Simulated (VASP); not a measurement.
# Rh (P6_3/mmc) in VASP: single point with r2SCAN

Aim: the single point of Rh with r2SCAN.

Program: VASP 6.6.1. These are calculated values, not measurements. Logs are shortened: lines on timing, memory, paths and dates and some standing lists are left out, and cuts for length are marked.

### 1 The cell of the first run

Symmetry: P6_3/mmc, No. 194, hexagonal system. The conventional cell has a = 2.704 Å, b = 2.704 Å, c = 4.348 Å, α = 90.00°, β = 90.00°, γ = 120.00°. Rh (site symmetry -6m2) has 12 Rh at 2.68 to 2.70 Å within 3.5 Å.

This isn't the form of Rh at room conditions, which is fcc.

### 2 Single point, r2SCAN

POSCAR reads:

```
Rh
1.0
    2.7036267678      0.0000000000      0.0000000000
   -1.3518133839      2.3414094632      0.0000000000
    0.0000000000      0.0000000000      4.3483770569
Rh
2
Direct
    0.3333333333      0.6666666667      0.2500000000
    0.6666666667      0.3333333333      0.7500000000
```

INCAR.step1 reads:

```
SYSTEM = Rh
PREC = Accurate
ENCUT = 520
ISMEAR = 0
SIGMA = 0.1
LREAL = .FALSE.
LASPH = .TRUE.
NELM = 60
NBANDS = 22
GGA = PE
ALGO = Normal
EDIFF = 1E-4
LWAVE = .TRUE.
LCHARG = .FALSE.
```

INCAR.step2 reads:

```
SYSTEM = Rh
PREC = Accurate
ENCUT = 520
EDIFF = 1E-6
ISMEAR = 0
SIGMA = 0.1
LREAL = .FALSE.
LASPH = .TRUE.
NELM = 60
ALGO = Normal
ISIF = 2
LWAVE = .FALSE.
LCHARG = .TRUE.
METAGGA = R2SCAN
LMIXTAU = .TRUE.
LELF = .TRUE.
LVHAR = .TRUE.
NBANDS = 22
ISTART = 1
```

KPOINTS reads:

```
regular mesh
0
G
  18 18 10
  0 0 0
```

Potentials or basis: VASP PAW PBE potentials, release 64 (Rh_pv).

Launch:

```
cat potpaw_PBE.64/Rh_pv/POTCAR > POTCAR
cp INCAR.step1 INCAR
mpirun -np 1 vasp_std > vasp.out
cp INCAR.step2 INCAR
mpirun -np 1 vasp_std > vasp.out
```

OUTCAR:

```text
SYSTEM = Rh
   PREC = Accurate
   ENCUT = 520
   EDIFF = 1E-6
   ISMEAR = 0
   LREAL = .FALSE.
   LASPH = .TRUE.
   NELM = 60
   ISIF = 2
   METAGGA = R2SCAN
   ISTART = 1

 ion  position               nearest neighbor table
   1  0.333  0.667  0.250-   2 2.68   2 2.68   2 2.68   2 2.68   2 2.68   2 2.68
   2  0.667  0.333  0.750-   1 2.68   1 2.68   1 2.68   1 2.68   1 2.68   1 2.68

  LATTYP: Found a hexagonal cell.
 ALAT       =     2.7036267678
 C/A-ratio  =     1.6083496097

  Lattice vectors:

 A1 = (   2.7036267678,   0.0000000000,   0.0000000000)
 A2 = (  -1.3518133839,   2.3414094632,   0.0000000000)
 A3 = (   0.0000000000,   0.0000000000,   4.3483770569)

Analysis of symmetry for initial positions (statically):
=====================================================================
 Subroutine PRICEL returns:
 Original cell was already a primitive cell.

 Routine SETGRP: Setting up the symmetry group for a
 hexagonal supercell.

 Subroutine GETGRP returns: Found 24 space group operations
 (whereof 12 operations were pure point group operations)
 out of a pool of 24 trial point group operations.

The static configuration has the point symmetry D_3d.
 The point group associated with its full space group is D_6h.

Analysis of symmetry for dynamics (positions and initial velocities):
=====================================================================
 Subroutine PRICEL returns:
 Original cell was already a primitive cell.

 Routine SETGRP: Setting up the symmetry group for a
 hexagonal supercell.

 Subroutine GETGRP returns: Found 24 space group operations
 (whereof 12 operations were pure point group operations)
 out of a pool of 24 trial point group operations.

The dynamic configuration has the point symmetry D_3d.
 The point group associated with its full space group is D_6h.

 Subroutine INISYM returns: Found 24 space group operations
 (whereof 12 operations are pure point group operations),
 and found     1 'primitive' translations

----------------------------------------------------------------------------------------

                                     Primitive cell

  volume of cell :      27.5265

  direct lattice vectors                    reciprocal lattice vectors
     2.703626768  0.000000000  0.000000000     0.369873539  0.213546587  0.000000000
    -1.351813384  2.341409463  0.000000000     0.000000000  0.427093174  0.000000000
     0.000000000  0.000000000  4.348377057     0.000000000  0.000000000  0.229970857

  length of vectors
     2.703626768  2.703626768  4.348377057     0.427093174  0.427093174  0.229970857

  position of ions in fractional coordinates (direct lattice)
     0.333333333  0.666666667  0.250000000
     0.666666667  0.333333333  0.750000000

  ion indices of the primitive-cell ions
   primitive index   ion index
                 1           1
                 2           2

----------------------------------------------------------------------------------------

 KPOINTS: regular mesh

Automatic generation of k-mesh.
 Grid dimensions read from file:
 generate k-points for:   18   18   10

 Generating k-lattice:

  Cartesian coordinates                     Fractional coordinates (reciprocal lattice)
     0.020548530  0.011863699  0.000000000     0.055555556 -0.000000000  0.000000000
     0.000000000  0.023727399  0.000000000     0.000000000  0.055555556  0.000000000
     0.000000000  0.000000000  0.022997086     0.000000000  0.000000000  0.100000000

  Length of vectors
     0.023727399  0.023727399  0.022997086

  Shift w.r.t. Gamma in fractional coordinates (k-lattice)
     0.000000000  0.000000000  0.000000000

 Subroutine IBZKPT returns following result:
 ===========================================

 Found    222 irreducible k-points:

 Following reciprocal coordinates:
            Coordinates               Weight
  0.000000  0.000000  0.000000      1.000000
  0.055556  0.000000  0.000000      6.000000
  0.111111  0.000000  0.000000      6.000000
  0.166667  0.000000  0.000000      6.000000
  0.222222  0.000000  0.000000      6.000000
  0.277778  0.000000  0.000000      6.000000
[... 16 lines left out ...]
  0.333333  0.111111  0.000000     12.000000
  0.388889  0.111111  0.000000     12.000000
 [... further k-points ...]
   k-points           NKPTS =    222   k-points in BZ     NKDIM =    222   number of bands    NBANDS=     22
   number of dos      NEDOS =    301   number of ions     NIONS =      2
   total plane-waves  NPLWV =  12800
   dimension x,y,z NGX =    20 NGY =   20 NGZ =   32
   dimension x,y,z NGXF=    40 NGYF=   40 NGZF=   64
   ions per type =               2
   NGX,Y,Z   is equivalent  to a cutoff of  12.30, 12.30, 12.23 a.u.
   NGXF,Y,Z  is equivalent  to a cutoff of  24.60, 24.60, 24.47 a.u.
 SYSTEM =  Rh
   PREC   = accura    normal or accurate (medium, high low for compatibility)
   ISTART =      1    job   : 0-new  1-cont  2-samecut
   ICHARG =      0    charge: 1-file 2-atom 10-const
   ISPIN  =      1    spin polarized calculation?
   LNONCOLLINEAR =      F non collinear calculations
   LSORBIT =      F    spin-orbit coupling
   LASPH  =      T    aspherical Exc in radial PAW
   ENCUT  =  520.0 eV  38.22 Ry    6.18 a.u.   5.03  5.03  8.09*2*pi/ulx,y,z
   NELM   =     60;   NELMIN=  2; NELMDL=  0     # of ELM steps
   EDIFF  = 0.1E-05   stopping-criterion for ELM
   LREAL  =      F    real-space projection
   EDIFFG = 0.1E-04   stopping-criterion for IOM
   NSW    =      0    number of steps for IOM
   IBRION =     -1    ionic relax: 0-MD 1-quasi-New 2-CG
   NFREE  =      0    steps in history (QN), initial steepest desc. (CG)
   ISIF   =      2    stress and relaxation
   ISYM   =      2    0-nonsym 1-usesym 2-fastsym
   POTIM  = 0.5000    time-step for ionic-motion
   TEBEG  =    0.0;   TEEND  =   0.0 temperature during run
   PSTRESS=    0.0 pullay stress
   NELECT =      30.0000    total number of electrons
   NUPDOWN=      -1.0000    fix difference up-down
   EMIN   =  10.00;   EMAX   =-10.00  energy-range for DOS
   EFERMI =   0.00;   METHOD = LEGACY
   ISMEAR =     0;   SIGMA  =   0.10  broadening in eV -4-tet -1-fermi 0-gaus
   EFERMI_NEDOS =   21; number of points for ismear=-14 and -15
   IALGO  =     38    algorithm
   IMIX   =      4    mixing-type and parameters
     AMIX     =   0.40;   BMIX     =  1.00
     AMIX_MAG =   1.60;   BMIX_MAG =  1.00
  volume/ion in A,a.u.               =      13.76        92.88
  Fermi-wavevector in a.u.,A,eV,Ry     =   1.684735  3.183687 38.617831  2.838330
  Thomas-Fermi vector in A             =   2.767704
   LORBIT       =      0    0 simple, 1 ext, 2 COOP (PROOUT), +10 PAW based schemes
   METAGGA = R2SCAN    functional components
   LHFCALC =     F    Hartree Fock is set to
   AEXX    =    0.0000 exact exchange contribution
   IVDW    =     0    specifies the selected vdW correction
   LEPSILON=     F    determine dielectric tensor
   LRPA    =     F    only Hartree local field effects (RPA)
 non-spin polarized calculation
 Gauss-broadening in eV      SIGMA  =   0.10
  energy-cutoff  :      520.00
  volume of cell :       27.53
 maximum number of plane-waves:       768
 NGX is ok and might be reduce to    20

 number of electron      30.0000011 magnetization

 Free energy of the ion-electron system (eV)
  ---------------------------------------------------
  ext. energy  EPLUGINS =         0.00000000
  ---------------------------------------------------
  free energy    TOTEN  =       -48.19150695 eV

  energy without entropy =      -48.17584572  energy(sigma->0) =      -48.18367634

 E-fermi :  11.8275     XC(G=0): -15.2003

 val. band max:       11.8249123414   @ k =   0.4444   0.0556   0.4000
 cond. band min:      11.8280741916   @ k =   0.3333   0.3333   0.1000
 fundamental gap:      0.0031618501
 Fermi energy:        11.8274801913

 k-point     1 :       0.0000    0.0000    0.0000
  band No.  band energies     occupation
      1     -36.8781      2.00000
      2     -36.1659      2.00000
      3     -36.1659      2.00000
      4     -36.0641      2.00000
      5     -36.0475      2.00000
      6     -36.0475      2.00000
[... 14 lines left out ...]
     21      29.1168      0.00000
     22      29.1171      0.00000

 k-point     2 :       0.0556    0.0000    0.0000
  band No.  band energies     occupation
      1     -36.8704      2.00000
      2     -36.1831      2.00000
      3     -36.1715      2.00000
      4     -36.0674      2.00000
      5     -36.0655      2.00000
      6     -36.0502      2.00000
[... 14 lines left out ...]
     21      29.1165      0.00000
     22      29.1168      0.00000

 k-point     3 :       0.1111    0.0000    0.0000
  band No.  band energies     occupation
      1     -36.8477      2.00000
      2     -36.2327      2.00000
      3     -36.1877      2.00000
      4     -36.1169      2.00000
      5     -36.0774      2.00000
      6     -36.0580      2.00000
[... 14 lines left out ...]
     21      29.1167      0.00000
     22      29.1169      0.00000

 k-point     4 :       0.1667    0.0000    0.0000
  band No.  band energies     occupation
      1     -36.8114      2.00000
      2     -36.3089      2.00000
      3     -36.2118      2.00000
      4     -36.1946      2.00000
      5     -36.0941      2.00000
      6     -36.0705      2.00000
[... 14 lines left out ...]
     21      29.1165      0.00000
     22      29.1169      0.00000

 k-point     5 :       0.2222    0.0000    0.0000
  band No.  band energies     occupation
      1     -36.7639      2.00000
      2     -36.4024      2.00000
      3     -36.2881      2.00000
      4     -36.2408      2.00000
      5     -36.1175      2.00000
      6     -36.0864      2.00000
[... 14 lines left out ...]
     21      29.1163      0.00000
     22      29.1168      0.00000

 k-point     6 :       0.2778    0.0000    0.0000
  band No.  band energies     occupation
      1     -36.7085      2.00000
      2     -36.5020      2.00000
      3     -36.3855      2.00000
      4     -36.2708      2.00000
      5     -36.1473      2.00000
      6     -36.1038      2.00000
[... 14 lines left out ...]
     21      28.8323      0.00000
     22      29.1166      0.00000

 k-point     7 :       0.3333   -0.0000    0.0000
  band No.  band energies     occupation
      1     -36.6494      2.00000
      2     -36.5956      2.00000
      3     -36.4753      2.00000
      4     -36.2986      2.00000
      5     -36.1822      2.00000
      6     -36.1205      2.00000
[... 324 lines left out ...]
      6     -36.1142      2.00000
[... 14 lines left out ...]
     21      28.0197      0.00000
     22      29.1170      0.00000

 k-point    21 :       0.2222    0.1111    0.0000
  band No.  band energies     occupation
      1     -36.6903      2.00000
      2     -36.4992      2.00000
      3     -36.4295      2.00000
      4     -36.2713      2.00000
      5     -36.1576      2.00000
      6     -36.1379      2.00000
[... 14 lines left out ...]
     21      26.9452      0.00000
     22      29.1168      0.00000

 k-point    22 :       0.2778    0.1111    0.0000
  band No.  band energies     occupation
      1     -36.6323      2.00000
      2     -36.5858      2.00000
      3     -36.4937      2.00000
      4     -36.3135      2.00000
      5     -36.1929      2.00000
      6     -36.1593      2.00000
[... 14 lines left out ...]
     21      25.8781      0.00000
     22      28.6431      0.00000

 k-point    23 :       0.3333    0.1111    0.0000
  band No.  band energies     occupation
      1     -36.6567      2.00000
      2     -36.5759      2.00000
      3     -36.5453      2.00000
      4     -36.3476      2.00000
      5     -36.2307      2.00000
      6     -36.1765      2.00000
[... 14 lines left out ...]
     21      24.9473      0.00000
     22      27.9093      0.00000

 k-point    24 :       0.3889    0.1111    0.0000
  band No.  band energies     occupation
      1     -36.7029      2.00000
      2     -36.5789      2.00000
      3     -36.5304      2.00000
      4     -36.3695      2.00000
      5     -36.2641      2.00000
      6     -36.1877      2.00000
[... 14 lines left out ...]
     21      24.2979      0.00000
     22      27.2944      0.00000

 [... further k-points ...]

------------------------ aborting loop because EDIFF is reached ----------------------------------------

  FORCE on cell =-STRESS in cart. coord.  units (eV):
  Direction    XX          YY          ZZ          XY          YZ          ZX
  --------------------------------------------------------------------------------------
  -------------------------------------------------------------------------------------
  Total        0.2058017      0.2058017      0.2195977      0.0000000     -0.0000000      0.0000000
  in kB       11.9786575     11.9786575     12.7816561      0.0000000     -0.0000000      0.0000000
  external PRESSURE =      12.2463237 kB  Pullay stress =       0.0000000 kB

 VOLUME and BASIS-vectors are now :
 -----------------------------------------------------------------------------
  energy-cutoff  :      520.00
  volume of cell :       27.53
      direct lattice vectors                 reciprocal lattice vectors
     2.703626768  0.000000000  0.000000000     0.369873539  0.213546587  0.000000000
    -1.351813384  2.341409463  0.000000000     0.000000000  0.427093174  0.000000000
     0.000000000  0.000000000  4.348377057     0.000000000  0.000000000  0.229970857

 POSITION                                       TOTAL-FORCE (eV/Angst)
 -----------------------------------------------------------------------------------
     -0.00000      1.56094      1.08709         0.000000     -0.000000      0.000000
      1.35181      0.78047      3.26128        -0.000000      0.000000      0.000000
 -----------------------------------------------------------------------------------
    total drift:                               -0.000000      0.000000     -0.000000

  FREE ENERGIE OF THE ION-ELECTRON SYSTEM (eV)
  ---------------------------------------------------
  free  energy   TOTEN  =       -48.1915069514 eV

  energy  without entropy=      -48.1758457224  energy(sigma->0) =      -48.18367634
```

Run time: 5.3 min. Hardware: 1 thread of Intel Xeon Platinum 8259CL at 2.50GHz (Skylake/Cascade Lake), shared host; peak memory 0.22 GiB.

What came out:

```yaml
Free_energy: -48.1915 eV
Pressure: 1.2 GPa
Band_gap_on_the_k_mesh: zero (bands 15 and 16 overlap by 2.48 eV)
```

Stress tensor (GPa, compression positive):
```
1.20 0.00 0.00
0.00 1.20 0.00
0.00 0.00 1.28
```

Levels at points of the mesh, in eV from the Fermi level:
| k point | band 12 | band 13 | band 14 | band 15 | band 16 | band 17 | band 18 | band 19 |
| --- | --- | --- | --- | --- | --- | --- | --- | --- |
| (0.00, 0.00, 0.00) | -2.61 | -2.61 | -2.05 | -2.05 | 0.12 | 0.12 | 0.93 | 9.14 |
| (0.50, 0.00, 0.00) | -2.30 | -2.21 | 0.40 | 0.65 | 0.72 | 3.17 | 5.39 | 10.90 |
| (0.00, 0.00, 0.50) | -3.29 | -3.29 | -3.29 | -0.48 | -0.48 | -0.48 | -0.48 | 15.59 |
| (0.50, 0.00, 0.50) | -1.77 | -0.31 | -0.31 | 0.60 | 0.60 | 2.85 | 2.85 | 9.79 |

Caveat: the PAW data sets were made with another functional, which shifts forces and pressure a little.
